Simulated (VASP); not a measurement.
# BAs (F-43m) in VASP: further runs

Runs on BAs. Level: PBEsol. Tasks: single point.

All numbers are computed with VASP 6.6.1; they aren't measurements. Logs are shortened: lines on timing, memory, paths and dates and some standing lists are left out, and cuts for length are marked.

## 1. The cell of the first run

It takes space group F-43m (No. 216, cubic). Conventional cell: a = 4.799 Å, b = 4.799 Å, c = 4.799 Å, α = 90.00°, β = 90.00°, γ = 90.00°. Within 2.8 Å of B (site symmetry -43m) lie 4 As at 2.08 Å. As (site symmetry -43m) has 4 B at 2.08 Å within 2.8 Å.

## 2. Single point, PBEsol

Input file INCAR:

```
PREC = Accurate ; ENCUT = 500
EDIFF = 1E-6 ; ISMEAR = 0
SIGMA = 0.05 ; LREAL = F
LASPH = T ; NELM = 120
ALGO = Normal ; ISIF = 2
LWAVE = F ; LCHARG = T
GGA = PS ; LELF = T
LVHAR = T ; NBANDS = 11
GGA_COMPAT = F
```

Input file KPOINTS:

```
regular mesh
0
Gamma
  6 6 6
```

Input file POSCAR:

```
BAs
1.0
    0.0000000000      2.3996195998      2.3996195998
    2.3996195998      0.0000000000      2.3996195998
    2.3996195998      2.3996195998      0.0000000000
B As
1 1
Direct
    0.0000000000      0.0000000000      0.0000000000
    0.2500000000      0.2500000000      0.2500000000
```

Potentials or basis: VASP PAW PBE potentials, release 64 (B, As).

The run is started by

```
$ cat potpaw_PBE.64/B/POTCAR potpaw_PBE.64/As/POTCAR > POTCAR
$ mpirun -np 1 vasp_std > vasp.out
```

OUTCAR:

```text
PREC = Accurate
   ENCUT = 500
   EDIFF = 1E-6
   ISMEAR = 0
   LREAL = F
   LASPH = T
   NELM = 120
   ISIF = 2
   GGA = PS

 ion  position               nearest neighbor table
   1  0.000  0.000  0.000-   2 2.08   2 2.08   2 2.08   2 2.08
   2  0.250  0.250  0.250-   1 2.08   1 2.08   1 2.08   1 2.08

  LATTYP: Found a face centered cubic cell.
 ALAT       =     4.7992391996

  Lattice vectors:

 A1 = (   0.0000000000,   2.3996195998,   2.3996195998)
 A2 = (   2.3996195998,   0.0000000000,   2.3996195998)
 A3 = (   2.3996195998,   2.3996195998,   0.0000000000)

Analysis of symmetry for initial positions (statically):
=====================================================================
 Subroutine PRICEL returns:
 Original cell was already a primitive cell.

 Routine SETGRP: Setting up the symmetry group for a
 face centered cubic supercell.

 Subroutine GETGRP returns: Found 24 space group operations
 (whereof 24 operations were pure point group operations)
 out of a pool of 48 trial point group operations.

The static configuration has the point symmetry T_d .

Analysis of symmetry for dynamics (positions and initial velocities):
=====================================================================
 Subroutine PRICEL returns:
 Original cell was already a primitive cell.

 Routine SETGRP: Setting up the symmetry group for a
 face centered cubic supercell.

 Subroutine GETGRP returns: Found 24 space group operations
 (whereof 24 operations were pure point group operations)
 out of a pool of 48 trial point group operations.

The dynamic configuration has the point symmetry T_d .

 Subroutine INISYM returns: Found 24 space group operations
 (whereof 24 operations are pure point group operations),
 and found     1 'primitive' translations

----------------------------------------------------------------------------------------

                                     Primitive cell

  volume of cell :      27.6349

  direct lattice vectors                    reciprocal lattice vectors
     0.000000000  2.399619600  2.399619600    -0.208366359  0.208366359  0.208366359
     2.399619600  0.000000000  2.399619600     0.208366359 -0.208366359  0.208366359
     2.399619600  2.399619600  0.000000000     0.208366359  0.208366359 -0.208366359

  length of vectors
     3.393574583  3.393574583  3.393574583     0.360901121  0.360901121  0.360901121

  position of ions in fractional coordinates (direct lattice)
     0.000000000  0.000000000  0.000000000
     0.250000000  0.250000000  0.250000000

  ion indices of the primitive-cell ions
   primitive index   ion index
                 1           1
                 2           2

----------------------------------------------------------------------------------------

 KPOINTS: regular mesh

Automatic generation of k-mesh.
 Grid dimensions read from file:
 generate k-points for:    6    6    6

 Generating k-lattice:

  Cartesian coordinates                     Fractional coordinates (reciprocal lattice)
    -0.034727727  0.034727727  0.034727727     0.166666667  0.000000000  0.000000000
     0.034727727 -0.034727727  0.034727727     0.000000000  0.166666667  0.000000000
     0.034727727  0.034727727 -0.034727727     0.000000000  0.000000000  0.166666667

  Length of vectors
     0.060150187  0.060150187  0.060150187

  Shift w.r.t. Gamma in fractional coordinates (k-lattice)
     0.000000000  0.000000000  0.000000000

 Subroutine IBZKPT returns following result:
 ===========================================

 Found     16 irreducible k-points:

 Following reciprocal coordinates:
            Coordinates               Weight
  0.000000  0.000000  0.000000      1.000000
  0.166667  0.000000  0.000000      8.000000
  0.333333  0.000000  0.000000      8.000000
  0.500000  0.000000  0.000000      4.000000
  0.166667  0.166667  0.000000      6.000000
  0.333333  0.166667  0.000000     24.000000
[... 8 lines left out ...]
 -0.333333  0.333333  0.166667     24.000000
 -0.333333  0.500000  0.166667     12.000000
   k-points           NKPTS =     16   k-points in BZ     NKDIM =     16   number of bands    NBANDS=     11
   number of dos      NEDOS =    301   number of ions     NIONS =      2
   total plane-waves  NPLWV =  21952
   dimension x,y,z NGX =    28 NGY =   28 NGZ =   28
   dimension x,y,z NGXF=    56 NGYF=   56 NGZF=   56
   ions per type =               1   1
   NGX,Y,Z   is equivalent  to a cutoff of  13.72, 13.72, 13.72 a.u.
   NGXF,Y,Z  is equivalent  to a cutoff of  27.43, 27.43, 27.43 a.u.
 SYSTEM =  unknown system
   PREC   = accura    normal or accurate (medium, high low for compatibility)
   ISTART =      0    job   : 0-new  1-cont  2-samecut
   ICHARG =      2    charge: 1-file 2-atom 10-const
   ISPIN  =      1    spin polarized calculation?
   LNONCOLLINEAR =      F non collinear calculations
   LSORBIT =      F    spin-orbit coupling
   LASPH  =      T    aspherical Exc in radial PAW
   ENCUT  =  500.0 eV  36.75 Ry    6.06 a.u.   6.19  6.19  6.19*2*pi/ulx,y,z
   NELM   =    120;   NELMIN=  2; NELMDL= -5     # of ELM steps
   EDIFF  = 0.1E-05   stopping-criterion for ELM
   LREAL  =      F    real-space projection
   EDIFFG = 0.1E-04   stopping-criterion for IOM
   NSW    =      0    number of steps for IOM
   IBRION =     -1    ionic relax: 0-MD 1-quasi-New 2-CG
   NFREE  =      0    steps in history (QN), initial steepest desc. (CG)
   ISIF   =      2    stress and relaxation
   ISYM   =      2    0-nonsym 1-usesym 2-fastsym
   POTIM  = 0.5000    time-step for ionic-motion
   TEBEG  =    0.0;   TEEND  =   0.0 temperature during run
   PSTRESS=    0.0 pullay stress
   NELECT =       8.0000    total number of electrons
   NUPDOWN=      -1.0000    fix difference up-down
   EMIN   =  10.00;   EMAX   =-10.00  energy-range for DOS
   EFERMI =   0.00;   METHOD = LEGACY
   ISMEAR =     0;   SIGMA  =   0.05  broadening in eV -4-tet -1-fermi 0-gaus
   EFERMI_NEDOS =   21; number of points for ismear=-14 and -15
   IALGO  =     38    algorithm
   IMIX   =      4    mixing-type and parameters
     AMIX     =   0.40;   BMIX     =  1.00
     AMIX_MAG =   1.60;   BMIX_MAG =  1.00
  volume/ion in A,a.u.               =      13.82        93.24
  Fermi-wavevector in a.u.,A,eV,Ry     =   1.082977  2.046529 15.957436  1.172838
  Thomas-Fermi vector in A             =   2.219031
   LORBIT       =      0    0 simple, 1 ext, 2 COOP (PROOUT), +10 PAW based schemes
   GGA     = PS    functional components
   LHFCALC =     F    Hartree Fock is set to
   AEXX    =    0.0000 exact exchange contribution
   IVDW    =     0    specifies the selected vdW correction
   LEPSILON=     F    determine dielectric tensor
   LRPA    =     F    only Hartree local field effects (RPA)
 non-spin polarized calculation
 Gauss-broadening in eV      SIGMA  =   0.05
  energy-cutoff  :      500.00
  volume of cell :       27.63
 maximum number of plane-waves:       725
 NGX is ok and might be reduce to    28

 number of electron       8.0000000 magnetization

 Free energy of the ion-electron system (eV)
  ---------------------------------------------------
  ext. energy  EPLUGINS =         0.00000000
  ---------------------------------------------------
  free energy    TOTEN  =       -12.18197305 eV

  energy without entropy =      -12.18197305  energy(sigma->0) =      -12.18197305

 E-fermi :   6.2097     XC(G=0): -10.6692

 val. band max:        5.8977074513   @ k =   0.0000   0.0000   0.0000
 cond. band min:       7.0888903955   @ k =   0.3333   0.3333   0.0000
 fundamental gap:      1.1911829443
 Fermi energy:         6.2097312266

 k-point     1 :       0.0000    0.0000    0.0000
  band No.  band energies     occupation
      1      -9.4148      2.00000
      2       5.8977      2.00000
      3       5.8977      2.00000
      4       5.8977      2.00000
      5       9.1177      0.00000
      6       9.1177      0.00000
      7       9.1177      0.00000
      8      10.4035      0.00000
      9      15.1736      0.00000
     10      18.7672      0.00000
     11      18.7672      0.00000

 k-point     2 :       0.1667    0.0000    0.0000
  band No.  band energies     occupation
      1      -8.9667      2.00000
      2       2.9429      2.00000
      3       5.2203      2.00000
      4       5.2203      2.00000
      5       9.0936      0.00000
      6       9.9977      0.00000
      7       9.9977      0.00000
      8      12.4013      0.00000
      9      16.6024      0.00000
     10      17.0713      0.00000
     11      17.0713      0.00000

 k-point     3 :       0.3333    0.0000    0.0000
  band No.  band energies     occupation
      1      -7.7153      2.00000
      2      -0.8121      2.00000
      3       4.3939      2.00000
      4       4.3939      2.00000
      5       8.6424      0.00000
      6      10.6542      0.00000
      7      10.6542      0.00000
      8      14.4166      0.00000
      9      17.1107      0.00000
     10      17.7910      0.00000
     11      17.7910      0.00000

 k-point     4 :       0.5000    0.0000    0.0000
  band No.  band energies     occupation
      1      -6.5804      2.00000
      2      -2.8355      2.00000
      3       4.0916      2.00000
      4       4.0916      2.00000
      5       8.4691      0.00000
      6      10.6047      0.00000
      7      10.6047      0.00000
      8      14.5740      0.00000
      9      18.3484      0.00000
     10      20.2895      0.00000
     11      20.2895      0.00000

 k-point     5 :       0.1667    0.1667    0.0000
  band No.  band energies     occupation
      1      -8.8157      2.00000
      2       3.6062      2.00000
      3       4.1960      2.00000
      4       4.1960      2.00000
      5       8.0706      0.00000
      6      11.3952      0.00000
      7      11.4559      0.00000
      8      11.4559      0.00000
      9      15.4288      0.00000
     10      17.3667      0.00000
     11      19.4261      0.00000
[... 99 lines left out ...]
 k-point    13 :       0.5000    0.5000    0.0000
  band No.  band energies     occupation
      1      -5.2926      2.00000
      2      -2.5587      2.00000
      3       1.8484      2.00000
      4       1.8484      2.00000
      5       7.2196      0.00000
      6       7.2495      0.00000
      7      17.1092      0.00000
      8      17.1092      0.00000
      9      18.5507      0.00000
     10      22.8414      0.00000
     11      23.5093      0.00000

 k-point    14 :       0.5000    0.3333    0.1667
  band No.  band energies     occupation
      1      -6.6489      2.00000
      2      -0.8200      2.00000
      3       1.0465      2.00000
      4       2.6982      2.00000
      5       9.5939      0.00000
      6      10.9693      0.00000
      7      11.6465      0.00000
      8      14.8145      0.00000
      9      17.1831      0.00000
     10      19.4248      0.00000
     11      21.7194      0.00000

 k-point    15 :      -0.3333    0.3333    0.1667
  band No.  band energies     occupation
      1      -5.6418      2.00000
      2      -2.0899      2.00000
      3       0.5067      2.00000
      4       2.0531      2.00000
      5      10.1389      0.00000
      6      11.0185      0.00000
      7      13.2364      0.00000
      8      14.6381      0.00000
      9      15.9950      0.00000
     10      20.1808      0.00000
     11      21.9102      0.00000

 k-point    16 :      -0.3333    0.5000    0.1667
  band No.  band energies     occupation
      1      -5.1756      2.00000
      2      -2.2340      2.00000
      3       0.7689      2.00000
      4       0.9624      2.00000
      5       9.5881      0.00000
      6       9.7659      0.00000
      7      14.4194      0.00000
      8      14.6281      0.00000
      9      18.0380      0.00000
     10      21.3077      0.00000
     11      21.5499      0.00000

------------------------ aborting loop because EDIFF is reached ----------------------------------------

  FORCE on cell =-STRESS in cart. coord.  units (eV):
  Direction    XX          YY          ZZ          XY          YZ          ZX
  --------------------------------------------------------------------------------------
  -------------------------------------------------------------------------------------
  Total       -0.3133728     -0.3133728     -0.3133728      0.0000000      0.0000000      0.0000000
  in kB      -18.1683151    -18.1683151    -18.1683151      0.0000000      0.0000000      0.0000000
  external PRESSURE =     -18.1683151 kB  Pullay stress =       0.0000000 kB

 VOLUME and BASIS-vectors are now :
 -----------------------------------------------------------------------------
  energy-cutoff  :      500.00
  volume of cell :       27.63
      direct lattice vectors                 reciprocal lattice vectors
     0.000000000  2.399619600  2.399619600    -0.208366359  0.208366359  0.208366359
     2.399619600  0.000000000  2.399619600     0.208366359 -0.208366359  0.208366359
     2.399619600  2.399619600  0.000000000     0.208366359  0.208366359 -0.208366359

 POSITION                                       TOTAL-FORCE (eV/Angst)
 -----------------------------------------------------------------------------------
      0.00000      0.00000      0.00000        -0.000000     -0.000000     -0.000000
      1.19981      1.19981      1.19981         0.000000      0.000000      0.000000
 -----------------------------------------------------------------------------------
    total drift:                               -0.000000     -0.000000     -0.000000

  FREE ENERGIE OF THE ION-ELECTRON SYSTEM (eV)
  ---------------------------------------------------
  free  energy   TOTEN  =       -12.1819730461 eV

  energy  without entropy=      -12.1819730461  energy(sigma->0) =      -12.18197305
```

Wall time 10 s (1 thread of Intel Xeon 8259CL, shared host); peak memory 0.15 GiB.

What came out:

- Free energy: -12.1820 eV
- Pressure: -1.8 GPa
- Band gap on the k mesh: 1.19 eV (least direct gap 3.22 eV)

Caveat: the PAW data sets were made with another functional, which shifts forces and pressure a little.

## 3. Single point, PBEsol

This run uses another cell than the first one, of 13.55 Å³/atom.

Input file INCAR:

```
SYSTEM = BAs
  PREC = Accurate
  ENCUT = 500
  EDIFF = 1E-6
  ISMEAR = 0
  SIGMA = 0.05
  LREAL = .FALSE.
  LASPH = .TRUE.
  NELM = 120
  ALGO = Normal
  ISIF = 2
  LWAVE = .FALSE.
  LCHARG = .FALSE.
  GGA = PS
  NBANDS = 11
  GGA_COMPAT = .FALSE.
```

Input file KPOINTS:

```
regular mesh
0
G
  6 6 6
  0 0 0
```

Input file POSCAR:

```
BAs
1.0
    0.0000000000      2.3841832908      2.3841832908
    2.3841832908      0.0000000000      2.3841832908
    2.3841832908      2.3841832908      0.0000000000
B As
1 1
Direct
    0.0000000000      0.0000000000      0.0000000000
    0.2500000000      0.2500000000      0.2500000000
```

Potentials or basis: VASP PAW PBE potentials, release 64 (B, As).

The run is started by

```
$ cat potpaw_PBE.64/B/POTCAR potpaw_PBE.64/As/POTCAR > POTCAR
$ mpirun -np 1 vasp_std > vasp.out
```

Run time: 8.6 s. Hardware: 1 thread of Intel Xeon 8259CL, shared host; peak memory 0.15 GiB.

The run converged. Its results:

| Property | Result |
| --- | --- |
| Free energy | -12.1835 eV |
| Pressure | 0.9 GPa |
| Band gap on the k mesh | 1.18 eV (least direct gap 3.24 eV) |

Levels at points of the mesh, in eV from the valence-band top:
```csv
k point,band 1,band 2,band 3,band 4,band 5,band 6,band 7,band 8,band 9
"(0.00, 0.00, 0.00)",-15.49,0.00,0.00,0.00,3.24,3.24,3.24,4.75,9.37
"(0.50, 0.00, 0.00)",-12.58,-8.88,-1.84,-1.84,2.68,4.73,4.73,8.71,12.59
"(0.50, 0.50, 0.00)",-11.27,-8.56,-4.13,-4.13,1.30,1.33,11.40,11.40,12.83
```

Caveat: the PAW data sets were made with another functional, which shifts forces and pressure a little. A k mesh can miss the band edges.
